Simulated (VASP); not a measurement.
**DyN: single point with PBEsol**

Crystal: DyN.

```
CELL_PARAMETERS angstrom
0.00000 2.40522 2.40522
2.40522 0.00000 2.40522
2.40522 2.40522 0.00000
ATOMIC_POSITIONS crystal
Dy 0.00000 0.00000 0.00000
N 0.50000 0.50000 0.50000
```

- Program: VASP 6.6.1
- Task: single point
- Functional: PBEsol
- Potentials or basis: VASP PAW PBE potentials, release 64 (Dy, N)
- Cutoff: 520 eV
- k mesh: 16 × 16 × 16
- Occupations: gaussian, width 0.1 eV
- Spin: collinear spin, ferromagnetic start
- Starting moments: [5.39, 0.0] μB
- Dipole correction: no
- k mesh for the DOS: 24 × 24 × 24
- Occupations for the DOS: tetrahedron
- Further INCAR settings: ALGO = Normal; EDIFF = 1e-06; NBANDS = 24

```json
{"Net moment": "5.02 μB per cell", "Site moments": "Dy +4.87; N +0.04 μB", "Valence electrons inside the program's atomic spheres": "Dy 17.81; N 3.65"}
```

Levels at points of the mesh, in eV from the Fermi level:
Spin up:
```csv
k point,band 13,band 14,band 15,band 16,band 17,band 18
"(0.00, 0.00, 0.00)",-0.15,-0.15,-0.15,2.64,2.64,2.64
"(0.50, 0.00, 0.00)",-3.15,-3.15,-3.15,5.44,6.42,6.42
"(0.50, 0.50, 0.00)",-1.90,-0.65,-0.57,-0.57,6.98,7.36
```
Spin down:
| k point | band 6 | band 7 | band 8 | band 9 | band 10 | band 11 | band 12 | band 13 | band 14 | band 15 |
| --- | --- | --- | --- | --- | --- | --- | --- | --- | --- | --- |
| (0.00, 0.00, 0.00) | -1.45 | -1.45 | -1.45 | 0.04 | 0.04 | 0.04 | 0.40 | 1.59 | 1.59 | 1.59 |
| (0.50, 0.00, 0.00) | -4.88 | -2.96 | -2.96 | -0.19 | -0.19 | 0.05 | 0.36 | 0.51 | 0.51 | 0.73 |
| (0.50, 0.50, 0.00) | -1.54 | -1.42 | -1.42 | -0.33 | -0.17 | 0.12 | 0.12 | 0.43 | 0.76 | 1.11 |

Run time: 11 min on 1 thread of Intel(R) Xeon(R) 6975P-C (Granite Rapids), on a shared host, peak memory 0.53 GiB.

Caveat: the magnetic or orbital state may not be the lowest; spin-orbit coupling is left out, which moves the levels of the heavy elements; semilocal functionals describe open f shells poorly, which spoils levels, moments and volumes. The state reached can hang on the start; a lower one may exist.
